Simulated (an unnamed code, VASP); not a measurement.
YTaTe2I: VASP beside the unnamed code

```
Y Ta Te I
1.0
     5.19706    0.00000    0.00000
    -2.59853    4.50078    0.00000
     0.00000    0.00000   11.21017
Y Ta Te I
2 2 4 2
Direct
  0.33333 0.66667 0.25000
  0.66667 0.33333 0.75000
  0.00000 0.00000 0.00000
  0.00000 0.00000 0.50000
  0.33333 0.66667 0.55664
  0.66667 0.33333 0.05664
  0.66667 0.33333 0.44336
  0.33333 0.66667 0.94336
  0.00000 0.00000 0.25000
  0.00000 0.00000 0.75000
```

Alike in both runs: functional PBE; k mesh 3 × 3 × 2; occupations gaussian, width 0.2 eV; no spin polarisation.

The unnamed code relaxed the structure, and its values are those at the end. VASP's run is a single point on that final structure, the one shown.

|  | VASP | unnamed code |
| --- | --- | --- |
| version | VASP 6.6.1 | unnamed code |
| potentials or method | VASP PAW PBE potentials, release 64 (Y_sv, Ta_pv, Te, I) | scalar-relativistic, plane waves, PAW |
| plane-wave cutoff (eV) | 520 | 420 |
| valence electrons in the cell | 82 | 146 |

|  | VASP | unnamed code | unnamed code less VASP |
| --- | --- | --- | --- |
| gap on the k mesh at the Fermi level (eV) | none | none | - |
| pressure (GPa) | 0.2 | 0.2 | +0.01 |
| rms of the force components (eV/Å) | 0.004 | 0.005 | +0.0011 |

A gap of «none» marks a metal or a gap that the smearing closes. VASP's potentials hold 82 valence electrons a cell and the unnamed code's 146, so a difference there can come from the potentials and not from the codes.

The k mesh is coarse, so the values compare programs but aren't converged. Spin-orbit coupling is off throughout.

Run times:

- unnamed code: 103 s of wall time on 1 thread of an Arm Neoverse V1, started by `dft run input.yaml --threads 1 --pin off --max-ram 2560MiB --backend cpu --events-out ev --progress --plain --runs-dir out`.

Each time is that of a single run on a host shared with other jobs, which can slow it. The unnamed code's time covers its whole relaxation, of 7 steps. The unnamed code was a development build. These times show the scale of the cost.
